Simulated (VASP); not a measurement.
Co, 3 atoms in the cell. It takes space group P6/mmm (No. 191, hexagonal). The conventional cell has a = 3.965 Å, b = 3.965 Å, c = 2.436 Å, α = 90.00°, β = 90.00°, γ = 120.00°. Co (site symmetry 6/mmm) has 14 Co at 2.44 to 2.59 Å within 3.2 Å. Within 3.0 Å of Co (site symmetry -6m2) lie 11 Co at 2.29 to 2.59 Å. This isn't the form of Co at room conditions, which is hcp.

```yaml
Program: VASP 6.6.1
Task: single point
Functional: BLYP
Potentials_or_basis: VASP PAW PBE potentials, release 64 (Co)
Cutoff: 520 eV
k_mesh: 9 × 9 × 13
Occupations: fermi-dirac, width 0.1 eV
Spin: no spin polarisation
Dipole_correction: no
Further_INCAR_settings: ALGO = Normal; EDIFF = 1e-07; NBANDS = 20
```

Potentials or basis: VASP PAW PBE potentials, release 64 (Co).

Run with:

```console
$ cat potpaw_PBE.64/Co/POTCAR > POTCAR
$ mpirun -np 1 vasp_std > vasp.out
```

Hardware: 1 thread of AMD EPYC 9R45 96-Core Processor (Zen 5) (shared host).

Problem. How long does it take, and how much memory?

Solution. Wall time 62 s on 1 thread of AMD EPYC 9R45 96-Core Processor (Zen 5) (shared host), peak memory 0.14 GiB. Counts: scf iterations 17, k points 84.
